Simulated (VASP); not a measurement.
GaN: single point with r2SCAN

Crystal: GaN.

```xyz
8
Lattice="-3.1831 0.0000 0.0000 -1.5915 -2.7566 0.0000 -0.6366 0.0000 10.3672" Properties=species:S:1:pos:R:3 pbc="T T T"
Ga   -1.5915   -0.9189    1.6153
Ga   -1.5915   -0.9189    6.7989
Ga   -3.1831   -1.8378    9.3907
Ga   -3.1831   -1.8378    4.2071
N    -1.5915   -0.9189    8.7519
N    -1.5915   -0.9189    3.5683
N    -3.1831   -1.8378    0.9765
N    -3.1831   -1.8378    6.1601
```

- Program: VASP 6.6.1
- Task: single point
- Functional: r2SCAN
- Potentials or basis: VASP PAW PBE potentials, release 64 (Ga_d, N)
- Cutoff: 520 eV
- k mesh: 10 × 10 × 3
- Occupations: gaussian, width 0.05 eV
- Spin: no spin polarisation
- Dipole correction: no
- Further INCAR settings: ALGO = Normal; EDIFF = 1e-06; NBANDS = 46

The pressure is 0.4 GPa. The largest force is 1.112 eV/Å and the band gap on the k mesh is 2.02 eV.

Forces in eV/Å, atoms in the order of the input:
```
Ga   0.150  0.174  0.183
Ga  -0.063  0.020 -0.091
Ga  -0.877 -0.104  0.381
Ga   0.017  0.005 -0.077
N   -0.247  0.144 -0.064
N    0.051 -0.018  0.090
N    0.975 -0.227 -0.485
N   -0.004  0.006  0.062
```

Stress tensor (GPa, compression positive):
```
-0.93 -0.76  5.15
-0.76  1.24 -0.48
 5.15 -0.48  0.94
```

Levels at points of the mesh, in eV from the valence-band top:
```tsv
k point	band 33	band 34	band 35	band 36	band 37	band 38	band 39	band 40
(0.00, 0.00, 0.00)	-0.62	-0.31	-0.19	0.00	2.02	4.40	4.57	4.67
(0.50, 0.00, 0.00)	-2.16	-2.11	-1.56	-1.21	4.12	4.60	5.33	5.92
(0.50, 0.50, 0.00)	-2.28	-2.12	-1.75	-1.18	4.41	4.91	5.61	5.63
(0.00, 0.50, 0.00)	-2.13	-2.04	-1.84	-1.23	4.30	4.71	5.46	5.70
```

It took 38 min on 1 thread of Intel Xeon 8259CL, on a shared host, peak memory 0.55 GiB.

Caveat: the PAW data sets were made with another functional, which shifts forces and pressure a little.
